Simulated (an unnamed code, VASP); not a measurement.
Two plane-wave programs on Hf7GeO15

```xyz
23
Lattice="-0.8929 5.2125 5.2776 4.2687 0.0000 5.2726 5.1616 5.2125 -0.0050" Properties=species:S:1:pos:R:3 pbc="T T T"
Hf    0.8622    2.3896    3.6880
Hf    4.9557    7.6297    9.0230
Hf    8.1658    4.9780    4.1507
Hf    3.0041    4.9119    4.2653
Hf    3.3625    2.8529    1.4423
Hf    7.8253    8.0872    6.7486
Hf    0.3170    5.3557    6.3473
Ge    5.2835    5.6936    6.3205
O     6.7138    3.7884    5.0715
O     1.4063    3.9032    5.2046
O     2.3765    1.1431    2.6344
O     4.2980    7.1535    7.0275
O     7.2906    6.6954    5.2045
O     1.9474    6.5277    5.2569
O     2.0403    3.8306    2.7088
O     6.1783    9.0095    7.7600
O     0.1686    1.8561    1.6878
O     4.5666    4.4688    0.9895
O     3.7239    4.4670    6.1976
O     4.2034    3.3700    3.7781
O     8.4274    8.5244    8.8026
O     4.7870    6.0273    4.4400
O     3.9494    5.9128    9.6072
```

Alike in both runs: functional PBE; k mesh 1 × 1 × 1; occupations fermi-dirac, width 0.01 eV; no spin polarisation.

The unnamed code relaxed the structure, and its values are those at the end. VASP's run is a single point on that final structure, the one shown.

|  | VASP | unnamed code |
| --- | --- | --- |
| version | VASP 6.6.1 | unnamed code |
| potentials or method | VASP PAW PBE potentials, release 64 (Hf_pv, Ge_d, O), cutoff 520 eV | plane-wave PAW DFT |
| valence electrons in the cell | 174 | 286 |

The unnamed code gave:

* rms of the force components (eV/Å): 0.003

Problem. Estimate VASP's values.

Solution. rms of the force components (eV/Å): 0.053.

VASP's potentials hold 174 valence electrons a cell and the unnamed code's 286, so a difference there can come from the potentials and not from the codes.

Neither program's run includes spin-orbit coupling.

Run times:

|  | unnamed code | VASP |
| --- | --- | --- |
| wall time | 11 s | not given |
| run on | 2 threads | 1 core |
| processor | AMD EPYC 7R13 (Zen 3) | Intel Xeon 6975P-C (Granite Rapids) |
| GPUs | 1 NVIDIA H100 GPU | none |
| launch command | not recorded | `mpirun -np 1 vasp_gam > vasp.out` |

Each run was timed once on a shared host, so it is rough. The unnamed code's time covers its whole relaxation, of 9 steps. The unnamed code was a development build. These times show the scale of the cost.
